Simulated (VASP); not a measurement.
Crystal: Ti3SiPd.

```
CELL_PARAMETERS angstrom
3.41872 0.00000 0.00000
-1.70936 2.96069 0.00000
0.00000 0.00000 7.14209
ATOMIC_POSITIONS crystal
Ti 0.66667 0.33333 0.50000
Ti 0.66667 0.33333 0.78479
Ti 0.66667 0.33333 0.21521
Si 0.00000 0.00000 0.50000
Pd 0.33333 0.66667 0.00000
```

The cell was generated, and may not be a known phase.

```yaml
Program: VASP 6.6.1
Task: relaxation of cell and atoms
Functional: PBE
Potentials_or_basis: VASP PAW PBE potentials, release 64 (Ti_sv, Si, Pd)
Cutoff: 500 eV
k_mesh: 5 × 5 × 3
Occupations: gaussian, width 0.2 eV
Spin: no spin polarisation
```

At the start: pressure 54.1 GPa; volume 14.46 Å³/atom.

Question: How do energy, volume and symmetry change on relaxing?

Answer: Over 9 steps the energy falls by 1078.1 meV/atom and the volume is 21.03 Å³/atom (+45.4 %); space group P-6m2 (No. 187, to 0.1 Å) before and after.

Step by step:
```csv
step,energy change (eV),largest force (eV/Å),pressure (GPa),volume (Å³)
1,0.0000,0.7474,54.06,72.29
2,-3.5778,0.6677,-10.86,135.90
3,-4.6943,1.0318,-1.15,107.55
4,-5.0086,1.2593,-0.94,106.63
5,-5.1624,1.6317,-0.02,105.22
6,-5.3642,0.5116,-0.04,104.70
7,-5.3852,0.0783,0.29,104.46
8,-5.3852,0.0518,0.32,104.45
9,-5.3903,0.0712,-0.18,105.13
```

Final structure:
```xyz
5
Lattice="4.1550 0.0000 0.0000 -2.0775 3.5984 0.0000 0.0000 0.0000 7.0318" Properties=species:S:1:pos:R:3 pbc="T T T"
Ti    2.0775    1.1995    3.5159
Ti    2.0775    1.1995    5.7806
Ti    2.0775    1.1995    1.2512
Si    0.0000    0.0000    3.5159
Pd    0.0000    2.3989    0.0000
```

Caveat: the k points lie up to 0.35 Å⁻¹ apart in the final cell; the volume moved by over 15 % at a fixed basis, so the end points are rough; the relaxation stopped at a loose force limit of 0.08 eV/Å, so its end isn't a converged minimum.

The PBE cell relaxation behind this (5 atoms in its input) needed 6.2 min (wall time) on one MPI rank of Intel Xeon 8481C. Launch command: `mpirun -np 1 vasp_std > vasp.out`. The host was shared with other jobs, which can slow a run.
